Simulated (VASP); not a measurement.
# Nb (P-1) in VASP: single point with r2SCAN

Aim: the single point of Nb with r2SCAN.

All numbers are computed with VASP 6.6.1; they aren't measurements. Logs are shortened: lines on timing, memory, paths and dates and some standing lists are left out, and cuts for length are marked.

### 1 The cell of the first run

The typed cell holds 1 atom: a = 3.385 Å, b = 3.427 Å, c = 3.498 Å, α = 110.86°, β = 108.97°, γ = 109.44°.

### 2 Single point, r2SCAN

POSCAR

```
Nb
1.0
   -1.9635740000      1.9509020000      1.9493130000
    1.9341310000     -2.0160460000      1.9850140000
    1.9957180000      2.0481900000     -2.0144570000
Nb
1
Direct
    0.0031910000      0.9551760000      0.0056290000
```

INCAR.step1

```
SYSTEM = Nb
PREC = Accurate
ENCUT = 550
ISMEAR = -1
SIGMA = 0.0577
LREAL = .False.
LASPH = .True.
NELM = 120
NBANDS = 12
GGA = PE
ALGO = Normal
EDIFF = 1E-5
LWAVE = .True.
LCHARG = .False.
GGA_COMPAT = .False.
```

INCAR.step2

```
SYSTEM = Nb
PREC = Accurate
ENCUT = 550
EDIFF = 1E-6
ISMEAR = -1
SIGMA = 0.0577
LREAL = .False.
LASPH = .True.
NELM = 120
ALGO = Normal
ISIF = 2
LWAVE = .False.
LCHARG = .True.
METAGGA = R2SCAN
LMIXTAU = .True.
LELF = .True.
LVHAR = .True.
NBANDS = 12
ISTART = 1
GGA_COMPAT = .False.
```

KPOINTS

```
Automatic mesh
0
Gamma
  6 6 6
  0 0.5 0.5
```

Potentials or basis: VASP PAW PBE potentials, release 64 (Nb_sv).

Run with:

```console
> cat potpaw_PBE.64/Nb_sv/POTCAR > POTCAR
> cp INCAR.step1 INCAR
> mpirun -np 1 vasp_std > vasp.out
> cp INCAR.step2 INCAR
> mpirun -np 1 vasp_std > vasp.out
```

OUTCAR:

```text
SYSTEM = Nb
   PREC = Accurate
   ENCUT = 550
   EDIFF = 1E-6
   ISMEAR = -1
   LREAL = .False.
   LASPH = .True.
   NELM = 120
   ISIF = 2
   METAGGA = R2SCAN
   ISTART = 1

 ion  position               nearest neighbor table
   1  0.003  0.955  0.006-

  LATTYP: Found a triclinic cell.
 ALAT       =    10.3268120459
 B/A-ratio  =     0.3810446459
 C/A-ratio  =     0.3805715385
 COS(alpha) =     0.0151077740
 COS(beta)  =     0.2078411431
 COS(gamma) =     0.9618571652

  Lattice vectors:

 A1 = (  -2.0546040000,  -2.1784780000,   9.8831110000)
 A2 = (  -0.0294430000,  -0.0651440000,   3.9343270000)
 A3 = (  -3.9298490000,  -0.0321440000,   0.0294430000)

Analysis of symmetry for initial positions (statically):
=====================================================================
 Subroutine PRICEL returns:
 Original cell was already a primitive cell.

 Routine SETGRP: Setting up the symmetry group for a
 triclinic supercell.

 Subroutine GETGRP returns: Found  2 space group operations
 (whereof  1 operations were pure point group operations)
 out of a pool of  2 trial point group operations.

The static configuration has the point symmetry C_1 .
 The point group associated with its full space group is S_2 .

Analysis of symmetry for dynamics (positions and initial velocities):
=====================================================================
 Subroutine PRICEL returns:
 Original cell was already a primitive cell.

 Routine SETGRP: Setting up the symmetry group for a
 triclinic supercell.

 Subroutine GETGRP returns: Found  2 space group operations
 (whereof  1 operations were pure point group operations)
 out of a pool of  2 trial point group operations.

The dynamic configuration has the point symmetry C_1 .
 The point group associated with its full space group is S_2 .

 Subroutine INISYM returns: Found  2 space group operations
 (whereof  1 operations are pure point group operations),
 and found     1 'primitive' translations

----------------------------------------------------------------------------------------

                                     Primitive cell

  volume of cell :      30.9036

  direct lattice vectors                    reciprocal lattice vectors
    -1.963574000  1.950902000  1.949313000    -0.000143927  0.254266886  0.258382113
     1.934131000 -2.016046000  1.985014000     0.256364369  0.002111613  0.256126574
     1.995718000  2.048190000 -2.014457000     0.252478114  0.248125092  0.005997868

  length of vectors
     3.385478199  3.427183214  3.498000803     0.362509292  0.362392012  0.354044112

  position of ions in fractional coordinates (direct lattice)
     0.003191000  0.955176000  0.005629000

  ion indices of the primitive-cell ions
   primitive index   ion index
                 1           1

----------------------------------------------------------------------------------------

 KPOINTS: Automatic mesh

Automatic generation of k-mesh.
 Grid dimensions read from file:
 generate k-points for:    6    6    6

 Generating k-lattice:

  Cartesian coordinates                     Fractional coordinates (reciprocal lattice)
    -0.000023988  0.042377814  0.043063686     0.166666667  0.000000000  0.000000000
     0.042727395  0.000351935  0.042687762     0.000000000  0.166666667 -0.000000000
     0.042079686  0.041354182  0.000999645     0.000000000  0.000000000  0.166666667

  Length of vectors
     0.060418215  0.060398669  0.059007352

  Shift w.r.t. Gamma in fractional coordinates (k-lattice)
     0.000000000  0.500000000  0.500000000

 Subroutine IBZKPT returns following result:
 ===========================================

 Found    108 irreducible k-points:

 Following reciprocal coordinates:
            Coordinates               Weight
  0.000000  0.083333  0.083333      2.000000
  0.166667  0.083333  0.083333      2.000000
  0.333333  0.083333  0.083333      2.000000
  0.500000  0.083333  0.083333      2.000000
 -0.333333  0.083333  0.083333      2.000000
 -0.166667  0.083333  0.083333      2.000000
[... 16 lines left out ...]
 -0.333333 -0.416667  0.083333      2.000000
 -0.166667 -0.416667  0.083333      2.000000
 [... further k-points ...]
   k-points           NKPTS =    108   k-points in BZ     NKDIM =    108   number of bands    NBANDS=     12
   number of dos      NEDOS =    301   number of ions     NIONS =      1
   total plane-waves  NPLWV =  21952
   dimension x,y,z NGX =    28 NGY =   28 NGZ =   28
   dimension x,y,z NGXF=    56 NGYF=   56 NGZF=   56
   ions per type =               1
   NGX,Y,Z   is equivalent  to a cutoff of  13.75, 13.58, 13.31 a.u.
   NGXF,Y,Z  is equivalent  to a cutoff of  27.50, 27.16, 26.61 a.u.
 SYSTEM =  Nb
   PREC   = accura    normal or accurate (medium, high low for compatibility)
   ISTART =      1    job   : 0-new  1-cont  2-samecut
   ICHARG =      0    charge: 1-file 2-atom 10-const
   ISPIN  =      1    spin polarized calculation?
   LNONCOLLINEAR =      F non collinear calculations
   LSORBIT =      F    spin-orbit coupling
   LASPH  =      T    aspherical Exc in radial PAW
   ENCUT  =  550.0 eV  40.42 Ry    6.36 a.u.   6.47  6.55  6.69*2*pi/ulx,y,z
   NELM   =    120;   NELMIN=  2; NELMDL=  0     # of ELM steps
   EDIFF  = 0.1E-05   stopping-criterion for ELM
   LREAL  =      F    real-space projection
   EDIFFG = 0.1E-04   stopping-criterion for IOM
   NSW    =      0    number of steps for IOM
   IBRION =     -1    ionic relax: 0-MD 1-quasi-New 2-CG
   NFREE  =      0    steps in history (QN), initial steepest desc. (CG)
   ISIF   =      2    stress and relaxation
   ISYM   =      2    0-nonsym 1-usesym 2-fastsym
   POTIM  = 0.5000    time-step for ionic-motion
   TEBEG  =    0.0;   TEEND  =   0.0 temperature during run
   PSTRESS=    0.0 pullay stress
   NELECT =      13.0000    total number of electrons
   NUPDOWN=      -1.0000    fix difference up-down
   EMIN   =  10.00;   EMAX   =-10.00  energy-range for DOS
   EFERMI =   0.00;   METHOD = LEGACY
   ISMEAR =    -1;   SIGMA  =   0.06  broadening in eV -4-tet -1-fermi 0-gaus
   EFERMI_NEDOS =   21; number of points for ismear=-14 and -15
   IALGO  =     38    algorithm
   IMIX   =      4    mixing-type and parameters
     AMIX     =   0.40;   BMIX     =  1.00
     AMIX_MAG =   1.60;   BMIX_MAG =  1.00
  volume/ion in A,a.u.               =      30.90       208.55
  Fermi-wavevector in a.u.,A,eV,Ry     =   1.226648  2.318028 20.472198  1.504664
  Thomas-Fermi vector in A             =   2.361640
   LORBIT       =      0    0 simple, 1 ext, 2 COOP (PROOUT), +10 PAW based schemes
   METAGGA = R2SCAN    functional components
   LHFCALC =     F    Hartree Fock is set to
   AEXX    =    0.0000 exact exchange contribution
   IVDW    =     0    specifies the selected vdW correction
   LEPSILON=     F    determine dielectric tensor
   LRPA    =     F    only Hartree local field effects (RPA)
 non-spin polarized calculation
  energy-cutoff  :      550.00
  volume of cell :       30.90
 maximum number of plane-waves:       926
 NGX is ok and might be reduce to    28

 number of electron      13.0000000 magnetization

 Free energy of the ion-electron system (eV)
  ---------------------------------------------------
  ext. energy  EPLUGINS =         0.00000000
  ---------------------------------------------------
  free energy    TOTEN  =       -22.78014011 eV

  energy without entropy =      -22.74550119  energy(sigma->0) =      -22.76282065

 E-fermi :   5.1386     XC(G=0): -10.7775

 val. band max:        5.1292374769   @ k =  -0.1667  -0.2500   0.0833
 cond. band min:       5.1392752394   @ k =  -0.1667   0.0833   0.0833
 fundamental gap:      0.0100377625
 Fermi energy:         5.1385604132

 k-point     1 :       0.0000    0.0833    0.0833
  band No.  band energies     occupation
      1     -52.0849      2.00000
      2     -27.2382      2.00000
      3     -27.2176      2.00000
      4     -27.1693      2.00000
      5       0.7747      2.00000
      6       5.1597      0.81919
      7       5.3891      0.02567
      8       5.8089      0.00002
      9       6.9063      0.00000
     10       7.1324      0.00000
     11      17.9070      0.00000
     12      18.4117      0.00000

 k-point     2 :       0.1667    0.0833    0.0833
  band No.  band energies     occupation
      1     -52.0738      2.00000
      2     -27.3148      2.00000
      3     -27.2348      2.00000
      4     -27.2063      2.00000
      5       2.0085      2.00000
      6       4.8595      1.98426
      7       4.8658      1.98245
      8       6.8170      0.00000
      9       7.0684      0.00000
     10       7.1378      0.00000
     11      16.2326      0.00000
     12      16.6165      0.00000

 k-point     3 :       0.3333    0.0833    0.0833
  band No.  band energies     occupation
      1     -52.0627      2.00000
      2     -27.3824      2.00000
      3     -27.2805      2.00000
      4     -27.2228      2.00000
      5       3.2212      2.00000
      6       4.4737      1.99998
      7       5.2159      0.41509
      8       6.9229      0.00000
      9       7.2522      0.00000
     10       8.7480      0.00000
     11      12.1301      0.00000
     12      15.1342      0.00000

 k-point     4 :       0.5000    0.0833    0.0833
  band No.  band energies     occupation
      1     -52.0626      2.00000
      2     -27.3829      2.00000
      3     -27.2797      2.00000
      4     -27.2234      2.00000
      5       3.2221      2.00000
      6       4.4734      1.99998
      7       5.2150      0.42030
      8       6.9302      0.00000
      9       7.2418      0.00000
     10       8.7548      0.00000
     11      12.1295      0.00000
     12      15.1607      0.00000

 k-point     5 :      -0.3333    0.0833    0.0833
  band No.  band energies     occupation
      1     -52.0737      2.00000
      2     -27.3152      2.00000
      3     -27.2310      2.00000
      4     -27.2105      2.00000
      5       2.0107      2.00000
      6       4.8175      1.99236
      7       4.9117      1.96155
      8       6.8108      0.00000
      9       7.0293      0.00000
     10       7.1780      0.00000
     11      16.2362      0.00000
     12      16.6799      0.00000
[... 228 lines left out ...]
      1     -52.0666      2.00000
      2     -27.3818      2.00000
      3     -27.2767      2.00000
      4     -27.1840      2.00000
      5       2.8159      2.00000
      6       4.5933      1.99984
      7       5.1865      0.60702
      8       6.8589      0.00000
      9       7.2922      0.00000
     10       7.8501      0.00000
     11      12.9591      0.00000
     12      15.5387      0.00000

 k-point    22 :       0.5000   -0.4167    0.0833
  band No.  band energies     occupation
      1     -52.0600      2.00000
      2     -27.4011      2.00000
      3     -27.2916      2.00000
      4     -27.2217      2.00000
      5       3.3540      2.00000
      6       4.7781      1.99613
      7       5.1290      1.08231
      8       6.5294      0.00000
      9       7.6677      0.00000
     10       8.7447      0.00000
     11      11.5791      0.00000
     12      15.3434      0.00000

 k-point    23 :      -0.3333   -0.4167    0.0833
  band No.  band energies     occupation
      1     -52.0566      2.00000
      2     -27.3708      2.00000
      3     -27.3229      2.00000
      4     -27.2586      2.00000
      5       4.1565      2.00000
      6       4.4506      1.99999
      7       4.7156      1.99869
      8       6.8453      0.00000
      9       7.2723      0.00000
     10      10.4433      0.00000
     11      11.5553      0.00000
     12      12.4144      0.00000

 k-point    24 :      -0.1667   -0.4167    0.0833
  band No.  band energies     occupation
      1     -52.0598      2.00000
      2     -27.4024      2.00000
      3     -27.2904      2.00000
      4     -27.2246      2.00000
      5       3.3776      2.00000
      6       4.6807      1.99928
      7       5.1647      0.77744
      8       6.6148      0.00000
      9       7.7273      0.00000
     10       8.7797      0.00000
     11      11.6395      0.00000
     12      15.1438      0.00000

 [... further k-points ...]

------------------------ aborting loop because EDIFF is reached ----------------------------------------

  FORCE on cell =-STRESS in cart. coord.  units (eV):
  Direction    XX          YY          ZZ          XY          YZ          ZX
  --------------------------------------------------------------------------------------
  -------------------------------------------------------------------------------------
  Total       -6.1558401     -6.3180544     -6.3125580      0.0624793     -0.0636595     -0.0669491
  in kB     -319.1459986   -327.5559051   -327.2709515      3.2392052     -3.3003889     -3.4709395
  external PRESSURE =    -324.6576184 kB  Pullay stress =       0.0000000 kB

 VOLUME and BASIS-vectors are now :
 -----------------------------------------------------------------------------
  energy-cutoff  :      550.00
  volume of cell :       30.90
      direct lattice vectors                 reciprocal lattice vectors
    -1.963574000  1.950902000  1.949313000    -0.000143927  0.254266886  0.258382113
     1.934131000 -2.016046000  1.985014000     0.256364369  0.002111613  0.256126574
     1.995718000  2.048190000 -2.014457000     0.252478114  0.248125092  0.005997868

 POSITION                                       TOTAL-FORCE (eV/Angst)
 -----------------------------------------------------------------------------------
      1.85240     -1.90792      1.89092         0.000000      0.000000      0.000000
 -----------------------------------------------------------------------------------
    total drift:                               -0.000003      0.000000      0.000004

  FREE ENERGIE OF THE ION-ELECTRON SYSTEM (eV)
  ---------------------------------------------------
  free  energy   TOTEN  =       -22.7801401098 eV

  energy  without entropy=      -22.7455011890  energy(sigma->0) =      -22.76282065
```

It took 4.9 min on 1 thread of Intel Xeon 8481C, shared host; peak memory 0.19 GiB.

What came out:

```
Free energy            : -22.7801 eV
Pressure               : -32.5 GPa
Band gap on the k mesh : zero (an odd number of electrons rules out a gap without spin polarisation)
```

Stress tensor (GPa, compression positive):
```
-31.91   0.32  -0.35
  0.32 -32.76  -0.33
 -0.35  -0.33 -32.73
```

Levels at points of the mesh, in eV from the Fermi level:
| k point | band 3 | band 4 | band 5 | band 6 | band 7 | band 8 | band 9 | band 10 | band 11 | band 12 |
| --- | --- | --- | --- | --- | --- | --- | --- | --- | --- | --- |
| (0.00, 0.08, 0.08) | -32.36 | -32.31 | -4.36 | 0.02 | 0.25 | 0.67 | 1.77 | 1.99 | 12.77 | 13.27 |

Caveat: the k points lie up to 0.37 Å⁻¹ apart, too coarse for converged energies and pressures of a metal; the PAW data sets were made with another functional, which shifts forces and pressure a little.
